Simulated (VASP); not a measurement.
Wanted: the native input for a VASP 6.6.1 run.

```
Task                   : single point
Functional             : PBE
Potentials or basis    : VASP PAW PBE potentials, release 64 (Sb, Ru_pv)
Cutoff                 : 500 eV
k mesh                 : 6 × 6 × 6
Occupations            : gaussian, width 0.1 eV
Spin                   : no spin polarisation
Dipole correction      : no
Further INCAR settings : ALGO = Normal; EDIFF = 1e-06; NBANDS = 24
```

The structure of SbRu2 lies in POSCAR:

```
SbRu2
1.0
    0.0000000000      3.0324436512      3.0324436512
    3.0324436512      0.0000000000      3.0324436512
    3.0324436512      3.0324436512      0.0000000000
Sb Ru
1 2
Direct
    0.0000000000      0.0000000000      0.0000000000
    0.2500000000      0.2500000000      0.2500000000
    0.7500000000      0.7500000000      0.7500000000
```

The input as run:

INCAR

```
SYSTEM = SbRu2
  PREC = Accurate
  ENCUT = 500
  EDIFF = 1E-6
  ISMEAR = 0
  SIGMA = 0.1
  LREAL = .False.
  LASPH = .True.
  NELM = 120
  ALGO = Normal
  ISIF = 2
  LWAVE = .False.
  LCHARG = .False.
  GGA = PE
  NBANDS = 24
  GGA_COMPAT = .False.
```

KPOINTS

```
Automatic mesh
0
Gamma
  6 6 6
  0 0 0
```

Potentials or basis: VASP PAW PBE potentials, release 64 (Sb, Ru_pv).

Run with:

```console
$ cat potpaw_PBE.64/Sb/POTCAR potpaw_PBE.64/Ru_pv/POTCAR > POTCAR
$ mpirun -np 1 vasp_std > vasp.out
```

It gave:

```json
{"Pressure": "-0.3 GPa", "Band gap on the k mesh": "zero (an odd number of electrons rules out a gap without spin polarisation)"}
```

Caveat: spin-orbit coupling is left out, which moves the levels of the heavy elements.

Run time: 16 s on 1 thread of Intel Xeon 8481C (shared host), peak memory 0.18 GiB.
